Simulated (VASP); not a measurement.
GaP (zincblende type): single point with PBE

GaP (zincblende type):

```
Ga P
1.0
    -2.75299    2.75299    0.00000
     0.00000    0.00000    5.50598
     2.75299    2.75299    0.00000
Ga P
2 2
Direct
  0.00000 0.00000 0.00000
  0.50000 0.50000 0.50000
  0.00000 0.25000 0.50000
  0.50000 0.75000 0.00000
```

- Program: VASP 6.6.1
- Task: single point
- Functional: PBE
- Potentials or basis: VASP PAW PBE potentials, release 64 (Ga_d, P)
- Cutoff: 520 eV
- k mesh: 8 × 6 × 8
- Occupations: fermi-dirac, width 0.02 eV
- Spin: no spin polarisation
- Dipole correction: no
- Further INCAR settings: ALGO = Normal; EDIFF = 1e-06; NBANDS = 26

```json
{"Pressure": "-0.1 GPa", "Band gap on the k mesh": "1.58 eV"}
```

Levels at points of the mesh, in eV from the valence-band top:
```
           k point  band 16  band 17  band 18  band 19  band 20  band 21
(0.00, 0.00, 0.00)     0.00     0.00     0.00     1.58     1.72     1.85
(0.50, 0.00, 0.00)    -3.26    -1.15    -1.15     3.11     3.11     5.63
(0.00, 0.50, 0.00)    -1.61    -1.61    -1.61     2.21     2.21     3.65
(0.50, 0.50, 0.00)    -1.07    -1.07    -1.07     1.58     1.58     4.73
(0.50, 0.00, 0.50)    -2.58    -2.58    -2.58     1.72     1.72     1.85
(0.50, 0.50, 0.50)    -3.43    -3.27    -3.27     4.70     4.70     4.73
```

It took 120 s on 1 thread of Intel(R) Xeon(R) 6975P-C (Granite Rapids), with other jobs on the host, peak memory 0.25 GiB.

A k mesh can miss the band edges.
